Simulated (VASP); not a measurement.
A run of VASP 6.6.1:

The input INCAR:

```
PREC = Accurate
ENCUT = 600
EDIFF = 1E-6
ISMEAR = -1
SIGMA = 0.01
LREAL = F
LASPH = T
NELM = 120
ALGO = Normal
ISIF = 2
LWAVE = F
LCHARG = F
GGA = PS
NBANDS = 7
GGA_COMPAT = F
```

File KPOINTS:

```
Automatic mesh
0
Gamma
  5 5 5
```

The input POSCAR:

```
Mg
1.0
    4.9459070000      0.0000000000      0.0000000000
    0.0000000000      4.9459070000      0.0000000000
    0.0000000000      0.0000000000      4.9459070000
Mg
1
Direct
    0.0000000000      0.0000000000      0.0000000000
```

Potentials or basis: VASP PAW PBE potentials, release 64 (Mg).

Command:

```bash
$ cat potpaw_PBE.64/Mg/POTCAR > POTCAR
$ mpirun -np 1 vasp_std > vasp.out
```

Hardware: 1 thread of Intel Xeon 8481C, with other jobs on the host.

How long does it take, and how much memory?

Run time: 16 s on 1 thread of Intel Xeon 8481C, with other jobs on the host, peak memory 0.22 GiB. Counts: scf iterations 11, k points 10.
